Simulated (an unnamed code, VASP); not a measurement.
Two plane-wave programs on SiGe

```xyz
8
Lattice="4.0740 0.0000 0.0000 0.0000 5.7616 0.0000 0.0000 0.0000 7.8654" Properties=species:S:1:pos:R:3 pbc="T T T"
Si    0.0000    0.0409    0.0239
Si    2.0370    1.3995    0.0239
Si    2.0370    2.9217    1.8729
Si    0.0000    4.2803    1.8729
Ge    0.0000   -0.0212    3.8412
Ge    2.0370    1.4616    3.8412
Ge    2.0370    2.8596    5.9209
Ge    0.0000    4.3423    5.9209
```

Alike in both runs: functional PBE; k mesh 6 × 6 × 4; occupations gaussian, width 0.03 eV; no spin polarisation.

The unnamed code relaxed the structure, and its values are those at the end. VASP's run is a single point on that final structure, the one shown.

|  | VASP | unnamed code |
| --- | --- | --- |
| version | VASP 6.6.1 | unnamed code |
| potentials or method | VASP PAW PBE potentials, release 64 (Si, Ge_d) | scalar-relativistic, plane waves, PAW |
| plane-wave cutoff (eV) | 410 | 420 |
| valence electrons in the cell | 72 | 72 |

|  | VASP | unnamed code | unnamed code less VASP |
| --- | --- | --- | --- |
| gap on the k mesh at the Fermi level (eV) | 0.17 | 0.17 | -0.002 |
| least direct gap on the mesh (eV) | 0.41 | 0.41 | 0.000 |

Time and hardware:

- unnamed code: 26 s of wall time on 2 threads of an AMD EPYC 7R13 (Zen 3), started by `dft run input.yaml --threads 2 --pin off --max-ram 32768MiB --backend cpu --events-out ev --progress --plain --runs-dir out`.

Each time is that of a single run on a host shared with other jobs, which can slow it. The unnamed code's time covers its whole relaxation, of 3 steps. The unnamed code was a development build.
